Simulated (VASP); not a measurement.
Here is a VASP 6.6.1 calculation.

Contents of INCAR:

```
  ALGO = Normal
  EDIFF = 1E-7
  EDIFFG = -0.002
  ENCUT = 500
  GGA_COMPAT = F
  IBRION = 2
  ISIF = 3
  ISMEAR = 0
  LASPH = T
  LCHARG = F
  LREAL = F
  LWAVE = F
  NELM = 120
  NELMIN = 4
  NSW = 100
  PREC = Accurate
  SIGMA = 0.02
```

File KPOINTS:

```
k-points
0
Gamma
  12 12 12
```

The input POSCAR:

```
Si
1.0
    0.0000000000      2.7009737922      2.7009737922
    2.7009737922      0.0000000000      2.7009737922
    2.7009737922      2.7009737922      0.0000000000
Si
2
Direct
    0.0000000000      0.0000000000      0.0000000000
    0.2500000000      0.2500000000      0.2500000000
```

Potentials or basis: VASP PAW LDA potentials, release 64 (Si).

Run with:

```console
$ cat potpaw_LDA.64/Si/POTCAR > POTCAR
$ mpirun -np 1 vasp_std > vasp.out
```

Task: What does it give for the space group after relaxing (to 0.1 Å)?

Result: Fd-3m (No. 227).

Task: Predict the band gap on the k mesh.

Result: 0.44 eV (least direct gap 2.53 eV).

Final structure:
```cif
data_structure
_symmetry_space_group_name_H-M 'P 1'
_symmetry_Int_Tables_number 1
_cell_length_a 3.8204
_cell_length_b 3.8204
_cell_length_c 3.8204
_cell_angle_alpha 60.000
_cell_angle_beta 60.000
_cell_angle_gamma 60.000
_cell_volume 39.43
loop_
_atom_site_label
_atom_site_type_symbol
_atom_site_fract_x
_atom_site_fract_y
_atom_site_fract_z
_atom_site_occupancy
Si1 Si 0.00000 0.00000 0.00000 1
Si2 Si 0.25000 0.25000 0.25000 1
```

A k mesh can miss the band edges. Expect the measured gap to be larger: semilocal functionals such as LDA lack the derivative discontinuity.

Time and hardware: the LDA cell relaxation behind this (2 atoms in its input) took 17 s of wall time on one MPI rank of Intel Xeon (Emerald Rapids). The host was shared with other jobs, which can slow a run.
